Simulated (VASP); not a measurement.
A run of VASP 6.6.1 is set up as follows.

Contents of POSCAR:

```
Al2O3
1.0
    2.3869660000      1.3781150000      4.3378590000
   -2.3869660000      1.3781150000      4.3378590000
    0.0000000000     -2.7562300000      4.3378590000
Al O
4 6
Direct
    0.3520620000      0.3520620000      0.3520620000
    0.1479380000      0.1479380000      0.1479380000
    0.6479380000      0.6479380000      0.6479380000
    0.8520620000      0.8520620000      0.8520620000
    0.9441460000      0.2500000000      0.5558540000
    0.7500000000      0.4441460000      0.0558540000
    0.4441460000      0.0558540000      0.7500000000
    0.5558540000      0.9441460000      0.2500000000
    0.2500000000      0.5558540000      0.9441460000
    0.0558540000      0.7500000000      0.4441460000
```

Contents of INCAR.step1:

```
SYSTEM = Al2O3
  PREC = Accurate
  ENCUT = 520
  EDIFF = 1E-5
  ISMEAR = -1
  SIGMA = 0.05
  LREAL = .FALSE.
  LASPH = .TRUE.
  NELM = 80
  ALGO = Normal
  ISIF = 2
  LWAVE = .TRUE.
  GGA = PE
  NBANDS = 35
  KPAR = 8
```

INCAR.step2

```
SYSTEM = Al2O3
  PREC = Accurate
  ENCUT = 520
  EDIFF = 1E-6
  ISMEAR = -1
  SIGMA = 0.05
  LREAL = .FALSE.
  LASPH = .TRUE.
  NELM = 80
  ALGO = Normal
  ISIF = 2
  LWAVE = .FALSE.
  LCHARG = .TRUE.
  GGA = PE
  LHFCALC = .TRUE.
  HFSCREEN = 0.2079
  PRECFOCK = Fast
  LVHAR = .TRUE.
  ISTART = 1
  NBANDS = 35
  KPAR = 8
```

File KPOINTS:

```
regular mesh
0
G
  6 6 6
  0 0 0
```

Potentials or basis: VASP PAW PBE potentials, release 64 (Al, O).

Command:

```bash
$ cat potpaw_PBE.64/Al/POTCAR potpaw_PBE.64/O/POTCAR > POTCAR
$ cp INCAR.step1 INCAR
$ mpirun -np 8 vasp_std > vasp.out
$ cp INCAR.step2 INCAR
$ mpirun -np 8 vasp_std > vasp.out
```

(1) What does it give for the largest force?

(2) Estimate the band gap on the k mesh.

(3) Estimate the pressure.

Results:

(1) 0.022 eV/Å.

(2) 7.97 eV.

(3) -2.8 GPa.

Caveat: the PAW data sets were made with another functional, which shifts forces and pressure a little.

Timing: the HSE06 single point behind this (10 atoms in its input) took 47 min of wall time on 8 MPI ranks of Intel Xeon 6975P-C (Granite Rapids). The host was shared with other jobs.
